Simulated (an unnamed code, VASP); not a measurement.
One calculation of C, two programs

INCAR

```
SYSTEM = C
PREC = Accurate ; ENCUT = 910
EDIFF = 1E-6 ; ISMEAR = 0
SIGMA = 0.05 ; LREAL = .False.
LASPH = .True. ; NELM = 120
ALGO = Normal ; ISIF = 2
LWAVE = .False. ; LCHARG = .False.
NBANDS = 11 ; GGA_COMPAT = .False.
```

File KPOINTS:

```
regular mesh
0
Gamma
  12 12 12
  0 0 0
```

Contents of POSCAR:

```
C
1.0
    0.0000000000      1.8380038116      1.6689074609
    1.8380038116      0.0000000000      1.6689074609
    1.8380038116      1.8380038116      0.0000000000
C
2
Direct
    0.5000000000      0.5000000000      0.5000000000
    0.7500000000      0.7500000000      0.7500000000
```

Input for the unnamed code:

```yaml
crystal:
  lattice:
    - [0.0, 1.8380038116, 1.6689074609]
    - [1.8380038116, 0.0, 1.6689074609]
    - [1.8380038116, 1.8380038116, 0.0]
  atoms:
    - { symbol: C, position: [0.5, 0.5, 0.5] }
    - { symbol: C, position: [0.75, 0.75, 0.75] }
basis:
  ecutwfc: 520.0
kpoints:
  mp_grid: { grid: [12, 12, 12] }
hamiltonian:
  xc: lda
  pseudopotentials: { kind: paw, paw: { folder: soft_1 } }
scf:
  occupations: { method: gaussian, width: 0.05 }
output:
  forces: true
  stress: true
  eigenvalues: true
```

Alike in both runs: task single point; functional LDA; k mesh 12 × 12 × 12; occupations gaussian, width 0.05 eV; no spin polarisation.

|  | VASP | unnamed code |
| --- | --- | --- |
| version | VASP 6.6.1 | unnamed code |
| potentials or method | VASP PAW LDA potentials, release 64 (C_h), cutoff 910 eV | scalar-relativistic, plane waves, PAW |
| valence electrons in the cell | 8 | 8 |

```csv
,VASP,unnamed code,unnamed code less VASP
gap on the k mesh at the Fermi level (eV),1.79,1.80,+0.009
least direct gap on the mesh (eV),3.99,3.99,-0.002
```

LDA's correlation is that of Perdew and Zunger in VASP and of Perdew and Wang (1992) in the unnamed code.

Noted on VASP's run: the cutoff is short for stress, so the pressure is rough.

Cost of the runs:

|  | unnamed code | VASP |
| --- | --- | --- |
| wall time | 1.2 s | not given |
| run on | 1 thread | 1 core |
| processor | Arm Neoverse V2 | Intel Xeon 6975P-C (Granite Rapids) |
| launch command | `dft run input.yaml --threads 1 --pin off --max-ram 2048MiB --backend cpu --events-out ev --progress --plain --runs-dir out` | `mpirun -np 1 vasp_std > vasp.out` |

Each run was timed once on a shared host, so it is rough. A time includes anything else that the run computed. The unnamed code was a development build.
